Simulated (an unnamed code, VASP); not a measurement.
**One calculation of ZrB, two programs**

The input POSCAR:

```
ZrB
1.0
    0.0000000000      2.3250000000      2.3250000000
    2.3250000000      0.0000000000      2.3250000000
    2.3250000000      2.3250000000      0.0000000000
Zr B
1 1
Direct
    0.0000000000      0.0000000000      0.0000000000
    0.5000000000      0.5000000000      0.5000000000
```

File INCAR.step1:

```
SYSTEM = ZrB
ALGO = Normal ; EDIFF = 1E-4
ENCUT = 600 ; GGA = PE
ISMEAR = -1 ; LASPH = .True.
LCHARG = .False. ; LREAL = .False.
LWAVE = .True. ; NELM = 80
PREC = Accurate ; SIGMA = 0.05
```

Contents of INCAR.step2:

```
SYSTEM = ZrB
ALGO = Normal ; EDIFF = 1E-6
EDIFFG = -0.01 ; ENCUT = 600
IBRION = 2 ; ISIF = 3
ISMEAR = -1 ; ISTART = 1
LASPH = .True. ; LCHARG = .False.
LMIXTAU = .True. ; LREAL = .False.
LWAVE = .False. ; METAGGA = R2SCAN
NELM = 80 ; NSW = 60
PREC = Accurate ; SIGMA = 0.05
```

KPOINTS

```
k-points
0
Gamma
  10 10 10
  0 0 0
```

File input.yaml:

```yaml
crystal:
  lattice:
    - [0.0, 2.325, 2.325]
    - [2.325, 0.0, 2.325]
    - [2.325, 2.325, 0.0]
  atoms:
    - { symbol: Zr, position: [0.0, 0.0, 0.0] }
    - { symbol: B, position: [0.5, 0.5, 0.5] }
hamiltonian:
  xc: r2scan
  pseudopotentials: { kind: paw }
kpoints:
  mp_grid: { grid: [10, 10, 10] }
scf:
  occupations: { method: fermi_dirac, width: 0.05 }
output:
  forces: true
  stress: true
  eigenvalues: true
  write_density: true
  write_potential: true
  elf: true
  volumetric_format: npy
relax:
  f_tol: 0.01
  max_steps: 40
  cell: { stress_tol: 0.05 }
```

Alike in both runs: task relaxation of cell and atoms; functional r2SCAN; k mesh 10 × 10 × 10; occupations fermi-dirac, width 0.05 eV; no spin polarisation.

|  | VASP | unnamed code |
| --- | --- | --- |
| version | VASP 6.6.1 | unnamed code |
| potentials or method | VASP PAW PBE potentials, release 64 (Zr_sv, B) | unnamed-code PAW |
| plane-wave cutoff (eV) | 600 | 500 |
| valence electrons in the cell | 15 | 15 |

|  | VASP | unnamed code | unnamed code less VASP |
| --- | --- | --- | --- |
| gap on the k mesh at the Fermi level, each at its own relaxed structure (eV) | none | none | - |
| relaxed volume (Å³/atom) | 14.82 | 14.82 | -0.005 |
| relaxed length of the cell vector where the two differ most in proportion (Å) | 3.474 | 3.473 | -0.0004 |

VASP's potentials were made for PBE, not for r2SCAN. A gap of «none» marks a metal or a gap that the smearing closes.

Noted on VASP's run: the volume moved by over 15 %. Noted on the unnamed code's run: the volume moved by over 15 %; the plane-wave basis is chosen anew once the cell has moved, so the energies of steps on either side of that aren't comparable.

Wall times: r2SCAN cell relaxation in the unnamed code, 11 s on 2 threads of Intel Xeon Platinum 8259CL (Skylake/Cascade Lake). Each time covers all that its run computed. The hosts were shared with other jobs. The unnamed code was a development build.
